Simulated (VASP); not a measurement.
A run of VASP 6.6.1 is set up as follows.

INCAR

```
SYSTEM = Zn
PREC     = Accurate       ! precision mode
ENCUT    = 500            ! plane-wave cutoff, eV
EDIFF    = 1E-6           ! SCF threshold, eV
ISMEAR   = -1             ! smearing method
SIGMA    = 0.1            ! smearing width, eV
LREAL    = .False.        ! projectors in reciprocal space
LASPH    = .True.         ! aspherical terms in the spheres
NELM     = 120            ! most SCF steps
ALGO     = Normal         ! electronic algorithm
ISIF     = 2              ! what is computed and relaxed
LWAVE    = .False.        ! write WAVECAR
LCHARG   = .False.        ! write CHGCAR
GGA      = PS             ! functional
NBANDS   = 12             ! bands
GGA_COMPAT= .False.
```

Contents of KPOINTS:

```
regular mesh
0
Gamma
  14 14 14
  0 0 0
```

Contents of POSCAR:

```
Zn
1.0
    0.0000000000      1.9215189282      1.9215189282
    1.9215189282      0.0000000000      1.9215189282
    1.9215189282      1.9215189282      0.0000000000
Zn
1
Direct
    0.0000000000      0.0000000000      0.0000000000
```

Potentials or basis: VASP PAW PBE potentials, release 64 (Zn).

Launch:

```sh
$ cat potpaw_PBE.64/Zn/POTCAR > POTCAR
$ mpirun -np 1 vasp_std > vasp.out
```

**Question.** Predict the pressure.

**Answer.** 0.4 GPa.

**Question.** Estimate the band gap on the k mesh.

**Answer.** Zero (bands 6 and 7 overlap by 2.75 eV).

Caveat: the PAW data sets were made with another functional, which shifts forces and pressure a little.

Timing: the PBEsol single point behind this took 14 s of wall time on one MPI rank of Intel Xeon (Emerald Rapids). The host was shared with other jobs, which can slow a run.
